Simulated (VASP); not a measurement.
Wanted: the native input for a VASP 6.6.1 run.

```yaml
Task: single point
Functional: PBE
Potentials_or_basis: VASP PAW PBE potentials, release 64 (Zr_sv, Si, F)
Cutoff: 520 eV
k_mesh: 6 × 6 × 2
Occupations: gaussian, width 0.1 eV
Spin: no spin polarisation
Dipole_correction: no
Further_INCAR_settings: ALGO = Normal; EDIFF = 1e-06; NBANDS = 34
```

The structure of Zr3Si2F lies in POSCAR:

```
Zr3Si2F
1.0
    3.4924723000      0.0000000000      0.0000000000
    0.0000000000      3.4924723000      0.0000000000
    0.0000000000      0.0000000000      8.2200350400
Zr Si F
3 2 1
Direct
    0.0000000000      0.0000000000      0.2933384500
    0.0000000000      0.0000000000      0.7066615500
    0.5000000000      0.5000000000      0.0000000000
    0.5000000000      0.0000000000      0.1433060500
    0.0000000000      0.5000000000      0.8566939500
    0.5000000000      0.5000000000      0.5000000000
```

The cell was generated, and may not be a known phase.

One way to write it, as run:

INCAR

```
SYSTEM = Zr3Si2F
PREC = Accurate
ENCUT = 520
EDIFF = 1E-6
ISMEAR = 0
SIGMA = 0.1
LREAL = .False.
LASPH = .True.
NELM = 80
ALGO = Normal
ISIF = 2
LWAVE = .False.
LCHARG = .False.
GGA = PE
NBANDS = 34
```

KPOINTS

```
Automatic mesh
0
Gamma
  6 6 2
  0 0 0
```

Potentials or basis: VASP PAW PBE potentials, release 64 (Zr_sv, Si, F).

The run is started by

```bash
$ cat potpaw_PBE.64/Zr_sv/POTCAR potpaw_PBE.64/Si/POTCAR potpaw_PBE.64/F/POTCAR > POTCAR
$ mpirun -np 1 vasp_std > vasp.out
```

Results of the run:

```yaml
Pressure: 62.0 GPa
Largest_force: 7.236 eV/Å
Band_gap_on_the_k_mesh: zero (an odd number of electrons rules out a gap without spin polarisation)
```

Caveat: the k points lie up to 0.38 Å⁻¹ apart, too coarse for converged energies and pressures of a metal; an odd number of electrons without spin polarisation forces a metal; a magnetic or distorted state may lie lower.

It took 38 s on 1 thread of Intel(R) Xeon(R) 6975P-C (Granite Rapids), with other jobs on the host, peak memory 0.24 GiB.
